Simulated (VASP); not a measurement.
Crystal: VN2.

```xyz
6
Lattice="-2.1507 2.1507 2.4914 2.1507 -2.1507 2.4914 2.1507 2.1507 -2.4914" Properties=species:S:1:pos:R:3 pbc="T T T"
V     0.0000    0.0000    1.2457
V     0.0000    0.0000    3.7370
N     2.6459    0.4951    0.0000
N     1.6556    0.4951    2.4914
N    -0.4951    1.6556    2.4914
N     0.4951    1.6556    0.0000
```

Base run:

- Program: VASP 6.6.1
- Functional: PBEsol
- Potentials or basis: VASP PAW PBE potentials, release 64 (V_sv, N)
- Cutoff: 600 eV
- k mesh: 6 × 6 × 6
- Occupations: gaussian, width 0.4 eV
- Spin: no spin polarisation

Its results: band gap on the k mesh zero (bands 23 and 24 overlap by 0.27 eV); pressure -10.6 GPa; largest force 0.380 eV/Å.

Question: The run is repeated on the same cell with these changes: occupations from gaussian, width 0.4 eV to gaussian, width 0.1 eV. What comes out?

Answer: Band gap on the k mesh zero (bands 23 and 24 overlap by 0.28 eV); pressure -11.2 GPa; largest force 0.410 eV/Å.

Caveats: the cell stands under tension; the PAW data sets were made with another functional, which shifts forces and pressure a little; the run has no spin polarisation; so wide a smearing shifts energies and pressures (at least some runs).

Time and hardware: of two timed runs behind this (PBEsol single point; inputs of 6 atoms), the shorter needed 35 s of wall time and the longer 40 s, on one MPI rank of Intel Xeon 8481C. Launch command: `mpirun -np 1 vasp_std > vasp.out`. The hosts were shared with other jobs, which can slow a run.
